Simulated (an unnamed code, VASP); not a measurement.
**One calculation of PbS, two programs**

INCAR

```
PREC = Accurate ; ENCUT = 520
EDIFF = 1E-6 ; ISMEAR = 1
SIGMA = 0.1 ; LREAL = False
LASPH = True ; NELM = 100
ALGO = Normal ; ISIF = 2
LWAVE = False ; LCHARG = False
NBANDS = 28
```

The input KPOINTS:

```
regular mesh
0
Gamma
  6 6 4
```

File POSCAR:

```
PbS
1.0
    2.0799500000     -5.9913000000      0.0000000000
    2.0799500000      5.9913000000      0.0000000000
    0.0000000000      0.0000000000      4.2793200000
Pb S
2 2
Direct
    0.8694400000      0.1305600000      0.7500000000
    0.1305600000      0.8694400000      0.2500000000
    0.6452000000      0.3548000000      0.7500000000
    0.3548000000      0.6452000000      0.2500000000
```

Input for the unnamed code:

```yaml
crystal:
  lattice:
    - [2.07995, -5.9913, 0.0]
    - [2.07995, 5.9913, 0.0]
    - [0.0, 0.0, 4.27932]
  atoms:
    - { symbol: Pb, position: [0.86944, 0.13056, 0.75] }
    - { symbol: Pb, position: [0.13056, 0.86944, 0.25] }
    - { symbol: S, position: [0.6452, 0.3548, 0.75] }
    - { symbol: S, position: [0.3548, 0.6452, 0.25] }
kpoints:
  mp_grid:
    grid: [6, 6, 4]
hamiltonian:
  xc: lda
scf:
  occupations:
    method: cold
output:
  stress: true
```

Alike in both runs: task single point; functional LDA; k mesh 6 × 6 × 4; no spin polarisation.

|  | VASP | unnamed code |
| --- | --- | --- |
| version | VASP 6.6.1 | unnamed code |
| potentials or method | VASP PAW LDA potentials, release 64 (Pb_d, S), cutoff 520 eV | plane waves, PAW |
| occupations | methfessel-paxton of order 1, width 0.1 eV | cold |
| valence electrons in the cell | 40 | 40 |

```csv
,VASP,unnamed code,unnamed code less VASP
pressure (GPa),-3.5,-3.5,-0.02
"traceless stress, the component that is largest in VASP (GPa)",0.46,0.48,+0.016
```

LDA's correlation is that of Perdew and Zunger in VASP and of Perdew and Wang (1992) in the unnamed code.

Neither program's run includes spin-orbit coupling.
